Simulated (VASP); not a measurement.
As, 6 atoms in the cell. The cell holds a slab with vacuum, 6 atoms: a = 6.244 Å, b = 6.244 Å, c = 22.627 Å, α = 90.00°, β = 90.00°, γ = 120.00°. 

```yaml
Program: VASP 6.6.1
Task: single point
Functional: PBE
Potentials_or_basis: VASP PAW PBE potentials, release 64 (As)
Cutoff: 400 eV
k_mesh: 6 × 6 × 1
Occupations: gaussian, width 0.04 eV
Spin: no spin polarisation
Dipole_correction: yes
Further_INCAR_settings: ALGO = Normal; EDIFF = 1e-06; NBANDS = 24; NELMDL = -8
```

Potentials or basis: VASP PAW PBE potentials, release 64 (As).

Command:

```bash
$ cat potpaw_PBE.64/As/POTCAR > POTCAR
$ mpirun -np 1 vasp_std > vasp.out
```

Hardware: 1 thread of Intel(R) Xeon(R) Processor (Emerald Rapids) (shared host).

Problem. How long does it take, and how much memory?

Solution. It took 6 min on 1 thread of Intel(R) Xeon(R) Processor (Emerald Rapids), with other jobs on the host, peak memory 0.55 GiB. Counts: scf iterations 24, k points 8.
